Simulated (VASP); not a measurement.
# ZrB2 (P6/mmm) in VASP: notebook, part 2 of 2

VASP 6.6.1. The steps go on from the part before.

### Step 3. Relaxation of shape and atoms at fixed volume, revPBE (10.19 Å³/atom)

INCAR reads:

```
ALGO = Normal
EDIFF = 1E-7
EDIFFG = -0.01
ENCUT = 600
GGA = RE
IBRION = 2
ISIF = 4
ISMEAR = 0
LASPH = True
LCHARG = False
LREAL = False
LWAVE = False
NELM = 100
NSW = 60
PREC = Accurate
SIGMA = 0.05
```

KPOINTS reads:

```
k-points
0
Gamma
  8 8 8
```

POSCAR reads:

```
ZrB2
1.0
    3.1640391336      0.0000000000      0.0000000000
   -1.5820195668      2.7401382682      0.0000000000
    0.0000000000      0.0000000000      3.5258771052
Zr B
1 2
Direct
    0.0000000000      0.0000000000      0.0000000000
    0.3333333333      0.6666666667      0.5000000000
    0.6666666667      0.3333333333      0.5000000000
```

Potentials or basis: VASP PAW PBE potentials, release 64 (Zr_sv, B).

The run is started by

```bash
> cat potpaw_PBE.64/Zr_sv/POTCAR potpaw_PBE.64/B/POTCAR > POTCAR
> mpirun -np 1 vasp_std > vasp.out
```

OUTCAR:

```text
EDIFF = 1E-7
   EDIFFG = -0.01
   ENCUT = 600
   GGA = RE
   IBRION = 2
   ISIF = 4
   ISMEAR = 0
   LASPH = True
   LREAL = False
   NELM = 100
   NSW = 60
   PREC = Accurate

 ion  position               nearest neighbor table
   1  0.000  0.000  0.000-   2 2.54   3 2.54   2 2.54   3 2.54   2 2.54   2 2.54   3 2.54   3 2.54
                             3 2.54   3 2.54   2 2.54   2 2.54
   2  0.333  0.667  0.500-   3 1.83   3 1.83   3 1.83   1 2.54   1 2.54   1 2.54   1 2.54   1 2.54
                             1 2.54
   3  0.667  0.333  0.500-   2 1.83   2 1.83   2 1.83   1 2.54   1 2.54   1 2.54   1 2.54   1 2.54
                             1 2.54

  LATTYP: Found a hexagonal cell.
 ALAT       =     3.1640391336
 C/A-ratio  =     1.1143595121

  Lattice vectors:

 A1 = (   3.1640391336,   0.0000000000,   0.0000000000)
 A2 = (  -1.5820195668,   2.7401382682,   0.0000000000)
 A3 = (   0.0000000000,   0.0000000000,   3.5258771052)

Analysis of symmetry for initial positions (statically):
=====================================================================
 Subroutine PRICEL returns:
 Original cell was already a primitive cell.

 Routine SETGRP: Setting up the symmetry group for a
 hexagonal supercell.

 Subroutine GETGRP returns: Found 24 space group operations
 (whereof 24 operations were pure point group operations)
 out of a pool of 24 trial point group operations.

The static configuration has the point symmetry D_6h.

Analysis of symmetry for dynamics (positions and initial velocities):
=====================================================================
 Subroutine PRICEL returns:
 Original cell was already a primitive cell.

 Routine SETGRP: Setting up the symmetry group for a
 hexagonal supercell.

 Subroutine GETGRP returns: Found 24 space group operations
 (whereof 24 operations were pure point group operations)
 out of a pool of 24 trial point group operations.

The dynamic configuration has the point symmetry D_6h.

 Subroutine INISYM returns: Found 24 space group operations
 (whereof 24 operations are pure point group operations),
 and found     1 'primitive' translations

----------------------------------------------------------------------------------------

                                     Primitive cell

  volume of cell :      30.5690

  direct lattice vectors                    reciprocal lattice vectors
     3.164039134  0.000000000  0.000000000     0.316051717  0.182472544  0.000000000
    -1.582019567  2.740138268  0.000000000     0.000000000  0.364945087  0.000000000
     0.000000000  0.000000000  3.525877105     0.000000000  0.000000000  0.283617372

  length of vectors
     3.164039134  3.164039134  3.525877105     0.364945087  0.364945087  0.283617372

  position of ions in fractional coordinates (direct lattice)
     0.000000000  0.000000000  0.000000000
     0.333333333  0.666666667  0.500000000
     0.666666667  0.333333333  0.500000000

  ion indices of the primitive-cell ions
   primitive index   ion index
[... 122 lines left out ...]
  ---------------------------------------------------
  free energy    TOTEN  =       -24.10957333 eV

  energy without entropy =      -24.10890189  energy(sigma->0) =      -24.10923761

------------------------ aborting loop because EDIFF is reached ----------------------------------------

  FORCE on cell =-STRESS in cart. coord.  units (eV):
  Direction    XX          YY          ZZ          XY          YZ          ZX
  --------------------------------------------------------------------------------------
  -------------------------------------------------------------------------------------
  Total        0.9719551      0.9719551      0.8984357      0.0000000      0.0000000      0.0000000
  in kB       50.9419155     50.9419155     47.0886354      0.0000000      0.0000000      0.0000000
  external PRESSURE =      49.6574888 kB  Pullay stress =       0.0000000 kB

 VOLUME and BASIS-vectors are now :
 -----------------------------------------------------------------------------
  energy-cutoff  :      600.00
  volume of cell :       30.57
      direct lattice vectors                 reciprocal lattice vectors
     3.164039134  0.000000000  0.000000000     0.316051717  0.182472544  0.000000000
    -1.582019567  2.740138268  0.000000000     0.000000000  0.364945087  0.000000000
     0.000000000  0.000000000  3.525877105     0.000000000  0.000000000  0.283617372

 POSITION                                       TOTAL-FORCE (eV/Angst)
 -----------------------------------------------------------------------------------
      0.00000      0.00000      0.00000         0.000000      0.000000      0.000000
     -0.00000      1.82676      1.76294        -0.000000     -0.000000      0.000000
      1.58202      0.91338      1.76294         0.000000      0.000000     -0.000000
 -----------------------------------------------------------------------------------
    total drift:                               -0.000000      0.000000      0.000000

  FREE ENERGIE OF THE ION-ELECTRON SYSTEM (eV)
  ---------------------------------------------------
  free  energy   TOTEN  =       -24.1095733288 eV

  energy  without entropy=      -24.1089018922  energy(sigma->0) =      -24.10923761

--------------------------------------- Ionic step        2  -------------------------------------------

 number of electron      18.0000000 magnetization

 Free energy of the ion-electron system (eV)
  ---------------------------------------------------
  ext. energy  EPLUGINS =         0.00000000
  ---------------------------------------------------
  free energy    TOTEN  =       -24.10960060 eV

  energy without entropy =      -24.10893561  energy(sigma->0) =      -24.10926811

 E-fermi :  10.6028     XC(G=0): -12.4402

 val. band max:       10.5072484635   @ k =   0.1250  -0.0000   0.3750
 cond. band min:      10.6099596974   @ k =   0.1250   0.1250   0.2500
 fundamental gap:      0.1027112338
 Fermi energy:        10.6028307067

 k-point     1 :       0.0000    0.0000    0.0000
  band No.  band energies     occupation
      1     -37.9620      2.00000
      2     -16.1573      2.00000
      3     -15.5894      2.00000
      4     -15.5894      2.00000
      5      -2.1412      2.00000
      6       8.0121      2.00000
      7       8.0121      2.00000
      8       8.0713      2.00000
      9       8.3174      2.00000
     10      14.0868      0.00000
     11      14.0868      0.00000
     12      14.8957      0.00000
     13      14.8957      0.00000
[... 354 lines left out ...]
  band No.  band energies     occupation
      1     -37.8517      2.00000
      2     -16.3792      2.00000
      3     -16.1648      2.00000
      4     -15.7560      2.00000
      5       0.4976      2.00000
      6       3.5365      2.00000
      7       6.8968      2.00000
      8       7.2942      2.00000
      9       8.1754      2.00000
     10      12.3273      0.00000
     11      14.0745      0.00000
     12      15.7773      0.00000
     13      15.8398      0.00000

 [... further k-points ...]

------------------------ aborting loop because EDIFF is reached ----------------------------------------

  FORCE on cell =-STRESS in cart. coord.  units (eV):
  Direction    XX          YY          ZZ          XY          YZ          ZX
  --------------------------------------------------------------------------------------
  -------------------------------------------------------------------------------------
  Total        0.9428515      0.9428515      0.9467696      0.0000000     -0.0000000      0.0000000
  in kB       49.4165481     49.4165481     49.6219020      0.0000000     -0.0000000      0.0000000
  external PRESSURE =      49.4849994 kB  Pullay stress =       0.0000000 kB

 VOLUME and BASIS-vectors are now :
 -----------------------------------------------------------------------------
  energy-cutoff  :      600.00
  volume of cell :       30.57
      direct lattice vectors                 reciprocal lattice vectors
     3.165286526  0.000000000  0.000000000     0.315927165  0.182400634  0.000000000
    -1.582643263  2.741218542 -0.000000000     0.000000000  0.364801268 -0.000000000
    -0.000000000  0.000000000  3.523098660     0.000000000  0.000000000  0.283841043

 POSITION                                       TOTAL-FORCE (eV/Angst)
 -----------------------------------------------------------------------------------
      0.00000      0.00000      0.00000        -0.000000     -0.000000     -0.000000
     -0.00000      1.82748      1.76155         0.000000     -0.000000     -0.000000
      1.58264      0.91374      1.76155        -0.000000      0.000000      0.000000
 -----------------------------------------------------------------------------------
    total drift:                               -0.000000      0.000000      0.000000

  FREE ENERGIE OF THE ION-ELECTRON SYSTEM (eV)
  ---------------------------------------------------
  free  energy   TOTEN  =       -24.1096006023 eV

  energy  without entropy=      -24.1089356116  energy(sigma->0) =      -24.10926811

 reached required accuracy - stopping structural energy minimisation
```

OSZICAR:

```text
N       E                     dE             d eps       ncg     rms          rms(c)
DAV:   1     0.129865743651E+03    0.12987E+03   -0.10942E+04  1300   0.155E+03
DAV:   2    -0.198790754029E+02   -0.14974E+03   -0.14410E+03  1520   0.360E+02
[... 11 lines left out ...]
   1 F= -.24109573E+02 E0= -.24109238E+02  d E =-.241096E+02
       N       E                     dE             d eps       ncg     rms          rms(c)
DAV:   1    -0.241096585249E+02   -0.85238E-04   -0.45679E-03  1360   0.679E-01    0.479E-02
DAV:   2    -0.241096176066E+02    0.40918E-04   -0.10258E-04  1490   0.869E-02    0.265E-02
DAV:   3    -0.241096006635E+02    0.16943E-04   -0.46338E-05  1520   0.616E-02    0.561E-03
DAV:   4    -0.241096005680E+02    0.95532E-07   -0.10024E-06  1436   0.913E-03    0.251E-03
DAV:   5    -0.241096006023E+02   -0.34253E-07   -0.40436E-08  1010   0.235E-03
   2 F= -.24109601E+02 E0= -.24109268E+02  d E =-.272734E-04
```

CONTCAR:

```text
ZrB2
   1.00000000000000
     3.1652865264499197    0.0000000000000000    0.0000000000000000
    -1.5826432632249599    2.7412185420944497   -0.0000000000000000
    -0.0000000000000000    0.0000000000000000    3.5230986601992518
  Zr              B
     1     2
Direct
     0.0000000000000000    0.0000000000000000    0.0000000000000000
     0.3333333332999970    0.6666666667000030    0.5000000000000000
     0.6666666667000030    0.3333333332999970    0.5000000000000000

  0.00000000E+00  0.00000000E+00  0.00000000E+00
  0.00000000E+00  0.00000000E+00  0.00000000E+00
  0.00000000E+00  0.00000000E+00  0.00000000E+00
```

It took 64 s on 1 thread of Intel Xeon 8259CL, shared host; peak memory 0.17 GiB.

What came out:

```yaml
Free_energy: -24.1096 eV
Energy_gained_by_relaxing: 0.0 meV/atom
Ionic_steps: 2
Pressure_after_relaxing: 4.9 GPa
Band_gap_on_the_k_mesh: zero (bands 9 and 10 overlap by 0.61 eV)
```

Final structure:
```
Zr B
1.0
     3.16529    0.00000    0.00000
    -1.58264    2.74122    0.00000
     0.00000    0.00000    3.52310
Zr B
1 2
Direct
  0.00000 0.00000 0.00000
  0.33333 0.66667 0.50000
  0.66667 0.33333 0.50000
```

Caveat: the PAW data sets were made with another functional, which shifts forces and pressure a little.

The gap in the log of VASP goes by the Fermi energy; the results here count the filled bands.